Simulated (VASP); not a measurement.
SrTiO3, 5 atoms in the cell. The structure is tetragonal, space group P4/mmm (No. 123). The conventional cell has a = 4.106 Å, b = 4.106 Å, c = 3.728 Å, α = 90.00°, β = 90.00°, γ = 90.00°. Within 3.8 Å of Sr (site symmetry 4/mmm) lie 12 O at 2.77 to 2.90 Å and 8 Ti at 3.45 Å and 2 Sr at 3.73 Å. O (site symmetry 4/mmm) has 2 Ti at 1.86 Å within 2.5 Å. O (site symmetry mmm) has 2 Ti at 2.05 Å and 4 Sr at 2.77 Å and 8 O at 2.77 to 2.90 Å within 3.0 Å. Ti (site symmetry 4/mmm) has 6 O at 1.86 to 2.05 Å within 2.5 Å. 

```yaml
Program: VASP 6.6.1
Task: single point
Functional: PBEsol
Potentials_or_basis: VASP PAW PBE potentials, release 64 (Sr_sv, O, Ti_sv)
Cutoff: 600 eV
k_mesh: 4 × 4 × 6
Occupations: gaussian, width 0.1 eV
Spin: no spin polarisation
Dipole_correction: no
Further_INCAR_settings: ALGO = Normal; EDIFF = 1e-06; NBANDS = 28
```

Potentials or basis: VASP PAW PBE potentials, release 64 (Sr_sv, O, Ti_sv).

Launch:

```bash
$ cat potpaw_PBE.64/Sr_sv/POTCAR potpaw_PBE.64/O/POTCAR potpaw_PBE.64/Ti_sv/POTCAR > POTCAR
$ mpirun -np 1 vasp_std > vasp.out
```

Hardware: 1 thread of Intel(R) Xeon(R) Processor (Emerald Rapids), with other jobs on the host.

Q: Estimate the wall time of this run.

A: It took 58 s on 1 thread of Intel(R) Xeon(R) Processor (Emerald Rapids), on a shared host, peak memory 0.22 GiB. Counts: scf iterations 16, k points 24.
